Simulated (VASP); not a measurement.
B3N2, 10 atoms in the cell. It takes space group P6/mmm (No. 191, hexagonal). Conventional cell: a = 3.336 Å, b = 3.336 Å, c = 9.202 Å, α = 90.00°, β = 90.00°, γ = 120.00°. Within 2.2 Å of B (site symmetry mmm) lie 4 B at 1.67 Å. Within 2.2 Å of B (site symmetry mmm) lie 4 B at 1.67 Å. Within 1.5 Å of N (site symmetry 6mm) lie 1 N at 1.10 Å. 

| Item | Value |
| --- | --- |
| Program | VASP 6.6.1 |
| Task | single point |
| Functional | PBE |
| Potentials or basis | VASP PAW PBE potentials, release 64 (B, N) |
| Cutoff | 600 eV |
| k mesh | 6 × 4 × 4 |
| Occupations | gaussian, width 0.2 eV |
| Spin | no spin polarisation |
| Dipole correction | no |
| Further INCAR settings | ALGO = Normal; EDIFF = 1e-06; NBANDS = 30 |

Potentials or basis: VASP PAW PBE potentials, release 64 (B, N).

Launch:

```bash
$ cat potpaw_PBE.64/B/POTCAR potpaw_PBE.64/N/POTCAR > POTCAR
$ mpirun -np 1 vasp_std > vasp.out
```

Hardware: 1 thread of Intel Xeon 8481C, with other jobs on the host.

Task: How long does it take, and how much memory?

Result: It took 4 min on 1 thread of Intel Xeon 8481C, on a shared host, peak memory 0.42 GiB. Counts: scf iterations 15, k points 36.
